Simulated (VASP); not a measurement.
# CdB15N15 (a cell with a defect) in VASP: single point with PBE

Aim: the single point of CdB15N15 (a cell with a defect) with PBE.

Everything below comes from runs of VASP 6.6.1. Logs are shortened: lines on timing, memory, paths and dates and some standing lists are left out, and cuts for length are marked.

### Step 1. The cell of the first run

The cell holds a defect, 31 atoms: a = 6.277 Å, b = 6.277 Å, c = 6.277 Å, α = 109.47°, β = 109.47°, γ = 109.47°.

### Step 2. Single point, PBE

The input, INCAR:

```
SYSTEM = CdB15N15
  PREC = Accurate
  ENCUT = 520
  EDIFF = 1E-6
  ISMEAR = 0
  SIGMA = 0.01
  LREAL = Auto
  LASPH = .TRUE.
  NELM = 120
  ALGO = Normal
  ISIF = 2
  LWAVE = .FALSE.
  LCHARG = .FALSE.
  GGA = PE
  NBANDS = 87
  GGA_COMPAT = .FALSE.
```

The input, KPOINTS:

```
Automatic mesh
0
Gamma
  1 1 1
  0.25 0.25 0.25
```

The input, POSCAR:

```
CdB15N15
1.0
   -3.6241103800      3.6241103800     -3.6241103800
    3.6241103800      3.6241103800      3.6241103800
    3.6241103800     -3.6241103800     -3.6241103800
B Cd N
15 1 15
Direct
    0.0000000000      0.0000000000      0.0000000000
    0.0000000000      0.2500000000      0.7500000000
    0.0000000000      0.5000000000      0.5000000000
    0.0000000000      0.7500000000      0.2500000000
    0.2500000000      0.0000000000      0.7500000000
    0.2500000000      0.5000000000      0.2500000000
    0.2500000000      0.7500000000      0.0000000000
    0.5000000000      0.0000000000      0.5000000000
    0.5000000000      0.2500000000      0.2500000000
    0.5000000000      0.5000000000      0.0000000000
    0.5000000000      0.7500000000      0.7500000000
    0.7500000000      0.0000000000      0.2500000000
    0.7500000000      0.2500000000      0.0000000000
    0.7500000000      0.5000000000      0.7500000000
    0.7500000000      0.7500000000      0.5000000000
    0.2500000000      0.2500000000      0.5000000000
    0.0000000000      0.2500000000      0.0000000000
    0.0000000000      0.5000000000      0.7500000000
    0.0000000000      0.7500000000      0.5000000000
    0.2500000000      0.0000000000      0.0000000000
    0.2500000000      0.2500000000      0.7500000000
    0.2500000000      0.5000000000      0.5000000000
    0.2500000000      0.7500000000      0.2500000000
    0.5000000000      0.0000000000      0.7500000000
    0.5000000000      0.2500000000      0.5000000000
    0.5000000000      0.5000000000      0.2500000000
    0.5000000000      0.7500000000      0.0000000000
    0.7500000000      0.0000000000      0.5000000000
    0.7500000000      0.2500000000      0.2500000000
    0.7500000000      0.5000000000      0.0000000000
    0.7500000000      0.7500000000      0.7500000000
```

Potentials or basis: VASP PAW PBE potentials, release 64 (B, Cd, N).

The run is started by

```sh
$ cat potpaw_PBE.64/B/POTCAR potpaw_PBE.64/Cd/POTCAR potpaw_PBE.64/N/POTCAR > POTCAR
$ mpirun -np 1 vasp_std > vasp.out
```

OUTCAR:

```text
SYSTEM = CdB15N15
   PREC = Accurate
   ENCUT = 520
   EDIFF = 1E-6
   ISMEAR = 0
   LREAL = Auto
   LASPH = .TRUE.
   NELM = 120
   ISIF = 2
   GGA = PE

 ion  position               nearest neighbor table
   1  0.000  0.000  0.000-  17 1.57  20 1.57  31 1.57  16 2.56
   2  0.000  0.250  0.750-  17 1.57  18 1.57  21 1.57  28 1.57  16 2.56
   3  0.000  0.500  0.500-  18 1.57  19 1.57  22 1.57  29 1.57  16 2.56
   4  0.000  0.750  0.250-  19 1.57  23 1.57  30 1.57  16 2.56
   5  0.250  0.000  0.750-  19 1.57  20 1.57  21 1.57  24 1.57  16 2.56
   6  0.250  0.500  0.250-  17 1.57  22 1.57  23 1.57  26 1.57  16 2.56
   7  0.250  0.750  0.000-  18 1.57  20 1.57  23 1.57  27 1.57
   8  0.500  0.000  0.500-  23 1.57  24 1.57  25 1.57  28 1.57  16 2.56
   9  0.500  0.250  0.250-  20 1.57  25 1.57  26 1.57  29 1.57  16 2.56
  10  0.500  0.500  0.000-  21 1.57  26 1.57  27 1.57  30 1.57  16 2.56
  11  0.500  0.750  0.750-  22 1.57  24 1.57  27 1.57  31 1.57  16 2.56
  12  0.750  0.000  0.250-  27 1.57  28 1.57  29 1.57  16 2.56
  13  0.750  0.250  0.000-  17 1.57  24 1.57  29 1.57  30 1.57
  14  0.750  0.500  0.750-  18 1.57  25 1.57  30 1.57  31 1.57  16 2.56
  15  0.750  0.750  0.500-  19 1.57  26 1.57  28 1.57  31 1.57
  16  0.250  0.250  0.500-  21 1.57  22 1.57  25 1.57   6 2.56   8 2.56   9 2.56  10 2.56  11 2.56
                            14 2.56   2 2.56   3 2.56   5 2.56   1 2.56   4 2.56  12 2.56
  17  0.000  0.250  0.000-   1 1.57   2 1.57   6 1.57  13 1.57
  18  0.000  0.500  0.750-   2 1.57   3 1.57   7 1.57  14 1.57
  19  0.000  0.750  0.500-   3 1.57   4 1.57   5 1.57  15 1.57
  20  0.250  0.000  0.000-   1 1.57   5 1.57   7 1.57   9 1.57
  21  0.250  0.250  0.750-   2 1.57   5 1.57  10 1.57  16 1.57
  22  0.250  0.500  0.500-   3 1.57   6 1.57  11 1.57  16 1.57
  23  0.250  0.750  0.250-   4 1.57   6 1.57   7 1.57   8 1.57
  24  0.500  0.000  0.750-   5 1.57   8 1.57  11 1.57  13 1.57
  25  0.500  0.250  0.500-   8 1.57   9 1.57  14 1.57  16 1.57
  26  0.500  0.500  0.250-   6 1.57   9 1.57  10 1.57  15 1.57
  27  0.500  0.750  0.000-   7 1.57  10 1.57  11 1.57  12 1.57
  28  0.750  0.000  0.500-   2 1.57   8 1.57  12 1.57  15 1.57
  29  0.750  0.250  0.250-   3 1.57   9 1.57  12 1.57  13 1.57
  30  0.750  0.500  0.000-   4 1.57  10 1.57  13 1.57  14 1.57
  31  0.750  0.750  0.750-   1 1.57  11 1.57  14 1.57  15 1.57

  LATTYP: Found a body centered cubic cell.
 ALAT       =     7.2482207600

  Lattice vectors:

 A1 = (  -3.6241103800,   3.6241103800,  -3.6241103800)
 A2 = (   3.6241103800,   3.6241103800,   3.6241103800)
 A3 = (   3.6241103800,  -3.6241103800,  -3.6241103800)

Analysis of symmetry for initial positions (statically):
=====================================================================
 Subroutine PRICEL returns:
 Original cell was already a primitive cell.

 Routine SETGRP: Setting up the symmetry group for a
 body centered cubic supercell.

 Subroutine GETGRP returns: Found  6 space group operations
 (whereof  2 operations were pure point group operations)
 out of a pool of 48 trial point group operations.

The static configuration has the point symmetry C_1h.
 The point group associated with its full space group is C_3v.

Analysis of symmetry for dynamics (positions and initial velocities):
=====================================================================
 Subroutine PRICEL returns:
 Original cell was already a primitive cell.

 Routine SETGRP: Setting up the symmetry group for a
 body centered cubic supercell.

 Subroutine GETGRP returns: Found  6 space group operations
 (whereof  2 operations were pure point group operations)
 out of a pool of 48 trial point group operations.

The dynamic configuration has the point symmetry C_1h.
 The point group associated with its full space group is C_3v.

 Subroutine INISYM returns: Found  6 space group operations
 (whereof  2 operations are pure point group operations),
 and found     1 'primitive' translations

----------------------------------------------------------------------------------------

                                     Primitive cell

  volume of cell :     190.3988

  direct lattice vectors                    reciprocal lattice vectors
    -3.624110380  3.624110380 -3.624110380     0.000000000  0.137964893 -0.137964893
     3.624110380  3.624110380  3.624110380     0.137964893  0.137964893  0.000000000
     3.624110380 -3.624110380 -3.624110380     0.137964893  0.000000000 -0.137964893

  length of vectors
     6.277143310  6.277143310  6.277143310     0.195111823  0.195111823  0.195111823

  position of ions in fractional coordinates (direct lattice)
     0.000000000  0.000000000  0.000000000
     0.000000000  0.250000000  0.750000000
     0.000000000  0.500000000  0.500000000
     0.000000000  0.750000000  0.250000000
     0.250000000  0.000000000  0.750000000
     0.250000000  0.500000000  0.250000000
[... 23 lines left out ...]
     0.750000000  0.500000000  0.000000000
     0.750000000  0.750000000  0.750000000

  ion indices of the primitive-cell ions
   primitive index   ion index
                 1           1
                 2           2
                 3           3
                 4           4
                 5           5
                 6           6
[... 23 lines left out ...]
                30          30
                31          31

----------------------------------------------------------------------------------------

 KPOINTS: Automatic mesh

Automatic generation of k-mesh.
 Grid dimensions read from file:
 generate k-points for:    1    1    1

 Generating k-lattice:

  Cartesian coordinates                     Fractional coordinates (reciprocal lattice)
     0.000000000  0.137964893 -0.137964893     1.000000000  0.000000000  0.000000000
     0.137964893  0.137964893  0.000000000     0.000000000  1.000000000  0.000000000
     0.137964893  0.000000000 -0.137964893     0.000000000  0.000000000  1.000000000

  Length of vectors
     0.195111823  0.195111823  0.195111823

  Shift w.r.t. Gamma in fractional coordinates (k-lattice)
     0.250000000  0.250000000  0.250000000

 Subroutine IBZKPT returns following result:
 ===========================================

 Found      1 irreducible k-points:

 Following reciprocal coordinates:
            Coordinates               Weight
  0.250000  0.250000  0.250000      2.000000
   k-points           NKPTS =      1   k-points in BZ     NKDIM =      1   number of bands    NBANDS=     87
   number of dos      NEDOS =    301   number of ions     NIONS =     31
   total plane-waves  NPLWV = 110592
   dimension x,y,z NGX =    48 NGY =   48 NGZ =   48
   dimension x,y,z NGXF=    96 NGYF=   96 NGZF=   96
   ions per type =              15   1  15
   NGX,Y,Z   is equivalent  to a cutoff of  12.71, 12.71, 12.71 a.u.
   NGXF,Y,Z  is equivalent  to a cutoff of  25.42, 25.42, 25.42 a.u.
 SYSTEM =  CdB15N15
   PREC   = accura    normal or accurate (medium, high low for compatibility)
   ISTART =      0    job   : 0-new  1-cont  2-samecut
   ICHARG =      2    charge: 1-file 2-atom 10-const
   ISPIN  =      1    spin polarized calculation?
   LNONCOLLINEAR =      F non collinear calculations
   LSORBIT =      F    spin-orbit coupling
   LASPH  =      T    aspherical Exc in radial PAW
   ENCUT  =  520.0 eV  38.22 Ry    6.18 a.u.  11.67 11.67 11.67*2*pi/ulx,y,z
   NELM   =    120;   NELMIN=  2; NELMDL= -5     # of ELM steps
   EDIFF  = 0.1E-05   stopping-criterion for ELM
   LREAL  =      T    real-space projection
   EDIFFG = 0.1E-04   stopping-criterion for IOM
   NSW    =      0    number of steps for IOM
   IBRION =     -1    ionic relax: 0-MD 1-quasi-New 2-CG
   NFREE  =      0    steps in history (QN), initial steepest desc. (CG)
   ISIF   =      2    stress and relaxation
   ISYM   =      2    0-nonsym 1-usesym 2-fastsym
   POTIM  = 0.5000    time-step for ionic-motion
   TEBEG  =    0.0;   TEEND  =   0.0 temperature during run
   PSTRESS=    0.0 pullay stress
   NELECT =     132.0000    total number of electrons
   NUPDOWN=      -1.0000    fix difference up-down
   EMIN   =  10.00;   EMAX   =-10.00  energy-range for DOS
   EFERMI =   0.00;   METHOD = LEGACY
   ISMEAR =     0;   SIGMA  =   0.01  broadening in eV -4-tet -1-fermi 0-gaus
   EFERMI_NEDOS =   21; number of points for ismear=-14 and -15
   IALGO  =     38    algorithm
   IMIX   =      4    mixing-type and parameters
     AMIX     =   0.40;   BMIX     =  1.00
     AMIX_MAG =   1.60;   BMIX_MAG =  1.00
  volume/ion in A,a.u.               =       6.14        41.45
  Fermi-wavevector in a.u.,A,eV,Ry     =   1.448921  2.738064 28.563694  2.099372
  Thomas-Fermi vector in A             =   2.566707
   LORBIT       =      0    0 simple, 1 ext, 2 COOP (PROOUT), +10 PAW based schemes
   GGA     = PE    functional components
   LHFCALC =     F    Hartree Fock is set to
   AEXX    =    0.0000 exact exchange contribution
   IVDW    =     0    specifies the selected vdW correction
   LEPSILON=     F    determine dielectric tensor
   LRPA    =     F    only Hartree local field effects (RPA)
 non-spin polarized calculation
 Gauss-broadening in eV      SIGMA  =   0.01
  energy-cutoff  :      520.00
  volume of cell :      190.40
 maximum number of plane-waves:      5072
 NGX is ok and might be reduce to    48

 number of electron     132.0000039 magnetization

 Free energy of the ion-electron system (eV)
  ---------------------------------------------------
  ext. energy  EPLUGINS =         0.00000000
  ---------------------------------------------------
  free energy    TOTEN  =      -237.20522001 eV

  energy without entropy =     -237.20522001  energy(sigma->0) =     -237.20522001

 E-fermi :   8.5589     XC(G=0): -12.8906

 val. band max:        8.4976634779   @ k =   0.2500   0.2500   0.2500
 cond. band min:      11.8903177485   @ k =   0.2500   0.2500   0.2500
 fundamental gap:      3.3926542707
 Fermi energy:         8.5589026231

 k-point     1 :       0.2500    0.2500    0.2500
  band No.  band energies     occupation
      1     -11.5752      2.00000
      2     -11.5383      2.00000
      3     -11.5383      2.00000
      4     -11.0248      2.00000
      5      -9.4534      2.00000
      6      -9.4534      2.00000
[... 70 lines left out ...]
     77      15.3639      0.00000
     78      15.6734      0.00000
 [bands above 78 left out]

------------------------ aborting loop because EDIFF is reached ----------------------------------------

  FORCE on cell =-STRESS in cart. coord.  units (eV):
  Direction    XX          YY          ZZ          XY          YZ          ZX
  --------------------------------------------------------------------------------------
  -------------------------------------------------------------------------------------
  Total       51.8826963     51.8826963     51.8826963    -19.2704553     19.2704553     19.2704553
  in kB      436.5850691    436.5850691    436.5850691   -162.1579766    162.1579766    162.1579766
  external PRESSURE =     436.5850691 kB  Pullay stress =       0.0000000 kB

 VOLUME and BASIS-vectors are now :
 -----------------------------------------------------------------------------
  energy-cutoff  :      520.00
  volume of cell :      190.40
      direct lattice vectors                 reciprocal lattice vectors
    -3.624110380  3.624110380 -3.624110380     0.000000000  0.137964893 -0.137964893
     3.624110380  3.624110380  3.624110380     0.137964893  0.137964893  0.000000000
     3.624110380 -3.624110380 -3.624110380     0.137964893  0.000000000 -0.137964893

 POSITION                                       TOTAL-FORCE (eV/Angst)
 -----------------------------------------------------------------------------------
      0.00000      0.00000      0.00000        -0.724614      0.713638      0.724614
      3.62411     -1.81206     -1.81206        -0.119010     -0.116492     -0.612371
      3.62411      0.00000      0.00000        -0.119010      0.612371      0.116492
      3.62411      1.81206      1.81206        -0.724614     -0.724614     -0.713638
      1.81206     -1.81206     -3.62411         0.612371     -0.116492      0.119010
      1.81206      1.81206      0.00000         0.612371     -0.119010      0.116492
[... 23 lines left out ...]
     -0.90603      4.53014     -0.90603         0.486263      0.486263      0.200719
      2.71808      2.71808     -2.71808         0.486263     -0.200719     -0.486263
 -----------------------------------------------------------------------------------
    total drift:                                0.000221      0.000221     -0.000221

  FREE ENERGIE OF THE ION-ELECTRON SYSTEM (eV)
  ---------------------------------------------------
  free  energy   TOTEN  =      -237.2052200069 eV

  energy  without entropy=     -237.2052200069  energy(sigma->0) =     -237.20522001
```

Wall time 73 s (1 thread of Intel Xeon 8481C, shared host); peak memory 0.32 GiB.

Results:

```yaml
Free_energy: -237.2052 eV
Pressure: 43.7 GPa
Largest_force: 30.446 eV/Å
Band_gap_on_the_k_mesh: 3.39 eV
```

Forces on the atoms (eV/Å):
```
B    -0.725   0.714   0.725
B    -0.119  -0.116  -0.612
B    -0.119   0.612   0.116
B    -0.725  -0.725  -0.714
B     0.612  -0.116   0.119
B     0.612  -0.119   0.116
B     0.257  -0.060   0.060
B    -0.116   0.612   0.119
B    -0.116  -0.119  -0.612
B     0.135  -0.739  -0.135
B     0.135   0.135   0.739
B     0.714  -0.725   0.725
B    -0.060  -0.060  -0.257
B    -0.739   0.135  -0.135
B    -0.060   0.257   0.060
Cd  -17.476 -17.476  17.476
N     0.431  -0.686  -0.179
N     0.174   0.278  -0.278
N     0.431   0.179   0.686
N     0.179  -0.686  -0.431
N    17.290 -18.140 -17.290
N    17.290  17.290  18.140
N     0.179   0.431   0.686
N     0.278   0.278  -0.174
N   -18.140  17.290 -17.290
N     0.278   0.174  -0.278
N    -0.201   0.486  -0.486
N    -0.686   0.179  -0.431
N    -0.686   0.431  -0.179
N     0.486   0.486   0.201
N     0.486  -0.201  -0.486
```

Stress tensor (GPa, compression positive):
```
 43.66 -16.22  16.22
-16.22  43.66  16.22
 16.22  16.22  43.66
```

Levels at points of the mesh, in eV from the valence-band top:
```
           k point  band 63  band 64  band 65  band 66  band 67  band 68  band 69  band 70
(0.25, 0.25, 0.25)    -2.33    -1.82     0.00     0.00     3.39     3.39     5.24     6.17
```

Caveat: the k points lie up to 1.23 Å⁻¹ apart.
